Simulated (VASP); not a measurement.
# Hf3Si4O16 (a cell with a defect) in VASP: a series of runs

Hf3Si4O16 (a cell with a defect) is run at these levels: PBE; tasks: single point.

Everything below comes from runs of VASP 6.6.1. Logs are shortened: lines on timing, memory, paths and dates and some standing lists are left out, and cuts for length are marked.

## Step 1: The cell of the first run

The cell holds a defect, 23 atoms: a = 6.647 Å, b = 6.647 Å, c = 6.015 Å, α = 90.00°, β = 90.00°, γ = 90.00°.

## Step 2: Single point, PBE

INCAR

```
SYSTEM = Hf3Si4O16
PREC = Accurate
ENCUT = 520
EDIFF = 1E-6
ISMEAR = -1
SIGMA = 0.01
LREAL = .FALSE.
LASPH = .TRUE.
NELM = 120
ALGO = Normal
ISIF = 2
LWAVE = .FALSE.
LCHARG = .TRUE.
GGA = PE
LELF = .TRUE.
LVHAR = .TRUE.
NELECT = 146.0
NBANDS = 88
GGA_COMPAT = .FALSE.
```

KPOINTS

```
regular mesh
0
G
  1 1 1
  0 0 0
```

POSCAR

```
Hf3Si4O16
1.0
    6.6465279200      0.0000000000      0.0000000000
    0.0000000000      6.6465279200      0.0000000000
    0.0000000000      0.0000000000      6.0147349600
Hf Si O
3 4 16
Direct
   -0.0147358141     -0.0071297376      0.0098591210
    0.1507045501      0.4392464810      0.3585396554
    0.4931245365     -0.0067062082      0.7484231691
    0.0136146272      0.4976347109      0.7832704236
    0.4743333719      0.0298527295      0.2523680611
   -0.0023419747     -0.0225174710      0.5009613923
    0.5199114548      0.5012648770     -0.0150749785
    0.0207335321      0.7953160001      0.3255465142
    0.5116370594      0.2890455021      0.8405943127
    0.2357442892      0.5165692586      0.6573378588
    0.6890785768      0.0221302012      0.1200074492
    0.3057084879     -0.0110010822      0.0594174145
    0.8859305296      0.4637922291      0.5599320706
    0.0169142448      0.1630752196      0.3227438969
    0.5406765823      0.7149043918      0.8473492238
    0.2933585811      0.5350146788      0.0978994094
    0.7964104061      0.0092708555      0.6470516200
   -0.0336837523      0.7126444148      0.8939427981
    0.4027414061      0.2291102991      0.3878568242
    0.0047540611      0.2947823320      0.9318239353
    0.4735601863      0.8565813713      0.4369993055
    0.1722595638     -0.0040630236      0.6864390580
    0.6865468791      0.4856275395      0.1661539547
```

Potentials or basis: VASP PAW PBE potentials, release 64 (Hf_pv, Si, O).

Run with:

```bash
$ cat potpaw_PBE.64/Hf_pv/POTCAR potpaw_PBE.64/Si/POTCAR potpaw_PBE.64/O/POTCAR > POTCAR
$ mpirun -np 1 vasp_gam > vasp.out
```

OUTCAR:

```text
SYSTEM = Hf3Si4O16
   PREC = Accurate
   ENCUT = 520
   EDIFF = 1E-6
   ISMEAR = -1
   LREAL = .FALSE.
   LASPH = .TRUE.
   NELM = 120
   ISIF = 2
   GGA = PE
   NELECT = 146.0

 ion  position               nearest neighbor table
   1  0.985  0.993  0.010-  18 1.99  20 2.06  11 2.09  12 2.15  14 2.21  22 2.31   8 2.32  17 2.52
                             6 2.96   6 3.06   3 3.63   3 3.72   2 3.80
   2  0.151  0.439  0.359-  16 1.94  10 1.95  14 2.05  13 2.14  19 2.19   8 2.53   4 2.74  20 2.91
                             6 3.34   7 3.35   1 3.80
   3  0.493  0.993  0.748-  15 1.97   9 2.05  21 2.09  17 2.11  22 2.17  12 2.25  11 2.59  19 2.74
                             5 3.00   5 3.04   1 3.63   1 3.72
   4  0.014  0.498  0.783-  13 1.60  18 1.61  20 1.62  10 1.66   2 2.74
   5  0.474  0.030  0.252-  21 1.60  19 1.63  11 1.64  12 1.64   3 3.00   3 3.04
   6  0.998  0.977  0.501-   8 1.61  17 1.61  22 1.61  14 1.64   1 2.96   1 3.06   2 3.34
   7  0.520  0.501  0.985-  23 1.56  15 1.65   9 1.66  16 1.67   2 3.35
   8  0.021  0.795  0.326-   6 1.61   1 2.32   2 2.53
   9  0.512  0.289  0.841-   7 1.66   3 2.05
  10  0.236  0.517  0.657-   4 1.66   2 1.95
  11  0.689  0.022  0.120-   5 1.64   1 2.09   3 2.59
  12  0.306  0.989  0.059-   5 1.64   1 2.15   3 2.25
  13  0.886  0.464  0.560-   4 1.60   2 2.14
  14  0.017  0.163  0.323-   6 1.64   2 2.05   1 2.21
  15  0.541  0.715  0.847-   7 1.65   3 1.97
  16  0.293  0.535  0.098-   7 1.67   2 1.94
  17  0.796  0.009  0.647-   6 1.61   3 2.11   1 2.52
  18  0.966  0.713  0.894-   4 1.61   1 1.99
  19  0.403  0.229  0.388-   5 1.63   2 2.19   3 2.74
  20  0.005  0.295  0.932-   4 1.62   1 2.06   2 2.91
  21  0.474  0.857  0.437-   5 1.60   3 2.09
  22  0.172  0.996  0.686-   6 1.61   3 2.17   1 2.31
  23  0.687  0.486  0.166-   7 1.56

  LATTYP: Found a simple tetragonal cell.
 ALAT       =     6.6465279200
 C/A-ratio  =     0.9049439094

  Lattice vectors:

 A1 = (   6.6465279200,   0.0000000000,   0.0000000000)
 A2 = (   0.0000000000,   6.6465279200,   0.0000000000)
 A3 = (   0.0000000000,   0.0000000000,   6.0147349600)

Analysis of symmetry for initial positions (statically):
=====================================================================
 Subroutine PRICEL returns:
 Original cell was already a primitive cell.

 Routine SETGRP: Setting up the symmetry group for a
 simple tetragonal supercell.

 Subroutine GETGRP returns: Found  1 space group operations
 (whereof  1 operations were pure point group operations)
 out of a pool of 16 trial point group operations.

The static configuration has the point symmetry C_1 .

Analysis of symmetry for dynamics (positions and initial velocities):
=====================================================================
 Subroutine PRICEL returns:
 Original cell was already a primitive cell.

 Routine SETGRP: Setting up the symmetry group for a
 simple tetragonal supercell.

 Subroutine GETGRP returns: Found  1 space group operations
 (whereof  1 operations were pure point group operations)
 out of a pool of 16 trial point group operations.

The dynamic configuration has the point symmetry C_1 .

 Subroutine INISYM returns: Found  1 space group operations
 (whereof  1 operations are pure point group operations),
 and found     1 'primitive' translations

----------------------------------------------------------------------------------------

                                     Primitive cell

  volume of cell :     265.7089

  direct lattice vectors                    reciprocal lattice vectors
     6.646527920  0.000000000  0.000000000     0.150454495  0.000000000  0.000000000
     0.000000000  6.646527920  0.000000000     0.000000000  0.150454495  0.000000000
     0.000000000  0.000000000  6.014734960     0.000000000  0.000000000  0.166258365

  length of vectors
     6.646527920  6.646527920  6.014734960     0.150454495  0.150454495  0.166258365

  position of ions in fractional coordinates (direct lattice)
     0.985264186  0.992870262  0.009859121
     0.150704550  0.439246481  0.358539655
     0.493124536  0.993293792  0.748423169
     0.013614627  0.497634711  0.783270424
     0.474333372  0.029852729  0.252368061
     0.997658025  0.977482529  0.500961392
[... 15 lines left out ...]
     0.172259564  0.995936976  0.686439058
     0.686546879  0.485627540  0.166153955

  ion indices of the primitive-cell ions
   primitive index   ion index
                 1           1
                 2           2
                 3           3
                 4           4
                 5           5
                 6           6
[... 15 lines left out ...]
                22          22
                23          23

----------------------------------------------------------------------------------------

 KPOINTS: regular mesh

Automatic generation of k-mesh.
 Grid dimensions read from file:
 generate k-points for:    1    1    1

 Generating k-lattice:

  Cartesian coordinates                     Fractional coordinates (reciprocal lattice)
     0.150454495  0.000000000  0.000000000     1.000000000  0.000000000  0.000000000
     0.000000000  0.150454495  0.000000000     0.000000000  1.000000000  0.000000000
     0.000000000  0.000000000  0.166258365     0.000000000  0.000000000  1.000000000

  Length of vectors
     0.150454495  0.150454495  0.166258365

  Shift w.r.t. Gamma in fractional coordinates (k-lattice)
     0.000000000  0.000000000  0.000000000

 Subroutine IBZKPT returns following result:
 ===========================================

 Found      1 irreducible k-points:

 Following reciprocal coordinates:
            Coordinates               Weight
  0.000000  0.000000  0.000000      1.000000
   k-points           NKPTS =      1   k-points in BZ     NKDIM =      1   number of bands    NBANDS=     88
   number of dos      NEDOS =    301   number of ions     NIONS =     23
   total plane-waves  NPLWV = 120000
   dimension x,y,z NGX =    50 NGY =   50 NGZ =   48
   dimension x,y,z NGXF=   100 NGYF=  100 NGZF=   96
   ions per type =               3   4  16
   NGX,Y,Z   is equivalent  to a cutoff of  12.51, 12.51, 13.27 a.u.
   NGXF,Y,Z  is equivalent  to a cutoff of  25.01, 25.01, 26.53 a.u.
 SYSTEM =  Hf3Si4O16
   PREC   = accura    normal or accurate (medium, high low for compatibility)
   ISTART =      0    job   : 0-new  1-cont  2-samecut
   ICHARG =      2    charge: 1-file 2-atom 10-const
   ISPIN  =      1    spin polarized calculation?
   LNONCOLLINEAR =      F non collinear calculations
   LSORBIT =      F    spin-orbit coupling
   LASPH  =      T    aspherical Exc in radial PAW
   ENCUT  =  520.0 eV  38.22 Ry    6.18 a.u.  12.36 12.36 11.18*2*pi/ulx,y,z
   NELM   =    120;   NELMIN=  2; NELMDL= -5     # of ELM steps
   EDIFF  = 0.1E-05   stopping-criterion for ELM
   LREAL  =      F    real-space projection
   EDIFFG = 0.1E-04   stopping-criterion for IOM
   NSW    =      0    number of steps for IOM
   IBRION =     -1    ionic relax: 0-MD 1-quasi-New 2-CG
   NFREE  =      0    steps in history (QN), initial steepest desc. (CG)
   ISIF   =      2    stress and relaxation
   ISYM   =      2    0-nonsym 1-usesym 2-fastsym
   POTIM  = 0.5000    time-step for ionic-motion
   TEBEG  =    0.0;   TEEND  =   0.0 temperature during run
   PSTRESS=    0.0 pullay stress
   NELECT =     146.0000    total number of electrons
   NUPDOWN=      -1.0000    fix difference up-down
   EMIN   =  10.00;   EMAX   =-10.00  energy-range for DOS
   EFERMI =   0.00;   METHOD = LEGACY
   ISMEAR =    -1;   SIGMA  =   0.01  broadening in eV -4-tet -1-fermi 0-gaus
   EFERMI_NEDOS =   21; number of points for ismear=-14 and -15
   IALGO  =     38    algorithm
   IMIX   =      4    mixing-type and parameters
     AMIX     =   0.40;   BMIX     =  1.00
     AMIX_MAG =   1.60;   BMIX_MAG =  1.00
  volume/ion in A,a.u.               =      11.55        77.96
  Fermi-wavevector in a.u.,A,eV,Ry     =   1.340881  2.533899 24.462774  1.797963
  Thomas-Fermi vector in A             =   2.469159
   LORBIT       =      0    0 simple, 1 ext, 2 COOP (PROOUT), +10 PAW based schemes
   GGA     = PE    functional components
   LHFCALC =     F    Hartree Fock is set to
   AEXX    =    0.0000 exact exchange contribution
   IVDW    =     0    specifies the selected vdW correction
   LEPSILON=     F    determine dielectric tensor
   LRPA    =     F    only Hartree local field effects (RPA)
 non-spin polarized calculation
  energy-cutoff  :      520.00
  volume of cell :      265.71
 maximum number of plane-waves:      3592
 NGX is ok and might be reduce to    50
   NGX = 25   NGY = 25   NGZ = 23

 number of electron     146.0000026 magnetization

 Free energy of the ion-electron system (eV)
  ---------------------------------------------------
  ext. energy  EPLUGINS =         0.00000000
  ---------------------------------------------------
  free energy    TOTEN  =      -175.82976645 eV

  energy without entropy =     -175.82976645  energy(sigma->0) =     -175.82976645

 E-fermi :   4.1094     XC(G=0): -10.6314

 val. band max:        3.8544171158   @ k =   0.0000   0.0000   0.0000
 cond. band min:       7.3490534714   @ k =   0.0000   0.0000   0.0000
 fundamental gap:      3.4946363555
 Fermi energy:         4.1094047217

 k-point     1 :       0.0000    0.0000    0.0000
  band No.  band energies     occupation
      1     -27.8222      2.00000
      2     -27.7849      2.00000
      3     -27.6963      2.00000
      4     -27.4862      2.00000
      5     -27.4051      2.00000
      6     -27.4025      2.00000
[... 77 lines left out ...]
     84       9.3060      0.00000
     85       9.6204      0.00000
 [bands above 85 left out]

------------------------ aborting loop because EDIFF is reached ----------------------------------------

  FORCE on cell =-STRESS in cart. coord.  units (eV):
  Direction    XX          YY          ZZ          XY          YZ          ZX
  --------------------------------------------------------------------------------------
  -------------------------------------------------------------------------------------
  Total       41.3713323     33.8914982     52.4995350      5.5989283     -3.1745079      4.2279363
  in kB      249.4617290    204.3596680    316.5627994     33.7605354    -19.1417146     25.4936993
  external PRESSURE =     256.7947321 kB  Pullay stress =       0.0000000 kB

 VOLUME and BASIS-vectors are now :
 -----------------------------------------------------------------------------
  energy-cutoff  :      520.00
  volume of cell :      265.71
      direct lattice vectors                 reciprocal lattice vectors
     6.646527920  0.000000000  0.000000000     0.150454495  0.000000000  0.000000000
     0.000000000  6.646527920  0.000000000     0.000000000  0.150454495  0.000000000
     0.000000000  0.000000000  6.014734960     0.000000000  0.000000000  0.166258365

 POSITION                                       TOTAL-FORCE (eV/Angst)
 -----------------------------------------------------------------------------------
      6.54859      6.59914      0.05930        -0.005142     -0.009757      0.000034
      1.00166      2.91946      2.15652        -0.427528     -0.010320     -0.028632
      3.27757      6.60195      4.50157        -0.015656     -0.052834      0.051409
      0.09049      3.30754      4.71116         0.090937     -0.019393      0.056536
      3.15267      0.19842      1.51793        -0.008635      0.170653     -0.012894
      6.63096      6.49686      3.01315        -0.073779     -0.065011      0.012131
[... 15 lines left out ...]
      1.14493      6.61952      4.12875         0.096669     -0.042754      0.119083
      4.56315      3.22774      0.99937         0.480916      0.054922      0.000298
 -----------------------------------------------------------------------------------
    total drift:                                0.000269     -0.000942      0.000088

  FREE ENERGIE OF THE ION-ELECTRON SYSTEM (eV)
  ---------------------------------------------------
  free  energy   TOTEN  =      -175.8297664486 eV

  energy  without entropy=     -175.8297664486  energy(sigma->0) =     -175.82976645
```

Run time: 67 s. Hardware: 1 thread of Intel Xeon 8259CL, shared host; peak memory 0.29 GiB.

What came out:

| Property | Result |
| --- | --- |
| Free energy | -175.8298 eV |
| Largest force | 0.484 eV/Å |

Forces in eV/Å, atoms in the order of the input:
```
Hf  -0.005 -0.010  0.000
Hf  -0.428 -0.010 -0.029
Hf  -0.016 -0.053  0.051
Si   0.091 -0.019  0.057
Si  -0.009  0.171 -0.013
Si  -0.074 -0.065  0.012
Si   0.140  0.022 -0.004
O    0.017 -0.194 -0.052
O    0.013 -0.157 -0.054
O   -0.029 -0.067 -0.226
O    0.096  0.030 -0.103
O   -0.135 -0.019 -0.145
O    0.008 -0.115 -0.059
O   -0.112 -0.029 -0.111
O   -0.016  0.187 -0.125
O    0.137 -0.075  0.172
O   -0.149 -0.056  0.153
O    0.045  0.144  0.122
O   -0.275  0.301 -0.089
O    0.113 -0.154  0.157
O    0.010  0.155  0.166
O    0.097 -0.043  0.119
O    0.481  0.055  0.000
```

Caveat: the k points lie up to 1.04 Å⁻¹ apart, too coarse for converged energies, forces and pressures; the cell carries a net charge on a neutralising background, which shifts energy and pressure; the cell is charged against a uniform background, so pressure and absolute levels hang on convention; spin-orbit coupling is left out, which moves the levels of the heavy elements.

## Step 3: Single point, PBE

INCAR

```
ALGO     = Normal         # electronic algorithm
EDIFF    = 1E-6           # SCF threshold, eV
ENCUT    = 520            # plane-wave cutoff, eV
GGA      = PE             # functional
GGA_COMPAT= False        
ISIF     = 2              # what is computed and relaxed
ISMEAR   = -1             # smearing method
LASPH    = True           # aspherical terms in the spheres
LCHARG   = False          # write CHGCAR
LREAL    = False          # projectors in reciprocal space
LWAVE    = False          # write WAVECAR
NBANDS   = 88             # bands
NELECT   = 146.0        
NELM     = 120            # most SCF steps
PREC     = Accurate       # precision mode
SIGMA    = 0.01           # smearing width, eV
```

KPOINTS

```
k-points
0
Gamma
  1 1 1
```

POSCAR

```
Hf3Si4O16
1.0
    6.6465279200      0.0000000000      0.0000000000
    0.0000000000      6.6465279200      0.0000000000
    0.0000000000      0.0000000000      6.0147349600
Hf Si O
3 4 16
Direct
    0.0026804973      0.0017688935      0.0162263176
    0.2978004492      0.4300901214      0.3857095974
    0.5097112418     -0.0073187084      0.7447473629
    0.0038272614      0.5087821853      0.7746449396
    0.4973199601     -0.0188578159      0.2605393272
    0.0163572622      0.0159174837      0.4985139029
    0.4510929670      0.5012991806     -0.0373580883
    0.0309847491      0.8398348833      0.3190621054
    0.5091679507      0.2873379941      0.8412922654
    0.2500358112      0.5244446487      0.6985007698
    0.7063903224      0.0089716015      0.1279845255
    0.3286190965     -0.0089004365      0.0651350396
    0.9073310265      0.4942920634      0.5357225250
    0.0801892366      0.2025821626      0.3320282628
    0.5427569166      0.7117042247      0.8688828410
    0.2277616251      0.5357804921      0.0937005543
    0.8006288492      0.0241769841      0.6239656485
   -0.0461454467      0.7251029497      0.8925696703
    0.4622273519      0.1681872119      0.4364195625
   -0.0312322467      0.2965972646      0.9115739989
    0.4704174928      0.8023049123      0.4387855853
    0.1829848629      0.0039592100      0.6982867953
    0.5611048422      0.4637618373      0.2070275762
```

Potentials or basis: VASP PAW PBE potentials, release 64 (Hf_pv, Si, O).

Run with:

```bash
$ cat potpaw_PBE.64/Hf_pv/POTCAR potpaw_PBE.64/Si/POTCAR potpaw_PBE.64/O/POTCAR > POTCAR
$ mpirun -np 1 vasp_gam > vasp.out
```

It took 53 s on 1 thread of Intel Xeon 8259CL, shared host; peak memory 0.29 GiB.

Results (log left out):

```yaml
Free_energy: -175.2982 eV
Largest_force: 0.215 eV/Å
```

Forces in eV/Å, atoms in the order of the input:
```
Hf  -0.029 -0.050  0.015
Hf   0.036 -0.060 -0.080
Hf  -0.009  0.034 -0.022
Si   0.017 -0.001  0.081
Si   0.008  0.040 -0.019
Si  -0.022  0.022  0.016
Si  -0.017 -0.006 -0.027
O    0.003 -0.010 -0.159
O    0.014 -0.190 -0.070
O    0.049 -0.047 -0.096
O    0.174 -0.011 -0.082
O   -0.099  0.006 -0.127
O   -0.033 -0.005 -0.118
O    0.092  0.096 -0.038
O   -0.013  0.198 -0.084
O   -0.010 -0.037  0.126
O   -0.154 -0.013  0.090
O    0.032  0.176  0.073
O   -0.067  0.086  0.096
O    0.032 -0.156  0.063
O   -0.007 -0.036  0.116
O    0.084 -0.005  0.126
O   -0.081 -0.031  0.121
```

Levels at points of the mesh, in eV from the Fermi level:
| k point | band 69 | band 70 | band 71 | band 72 | band 73 | band 74 | band 75 | band 76 | band 77 | band 78 |
| --- | --- | --- | --- | --- | --- | --- | --- | --- | --- | --- |
| (0.00, 0.00, 0.00) | -1.83 | -1.45 | -1.03 | -0.92 | -0.33 | 3.30 | 3.56 | 3.78 | 3.89 | 4.06 |

Caveat: the k points lie up to 1.04 Å⁻¹ apart, too coarse for converged energies, forces and pressures; the cell carries a net charge on a neutralising background, which shifts energy and pressure; the cell is charged against a uniform background, so pressure and absolute levels hang on convention; spin-orbit coupling is left out, which moves the levels of the heavy elements.

[end of part 1 of 2]
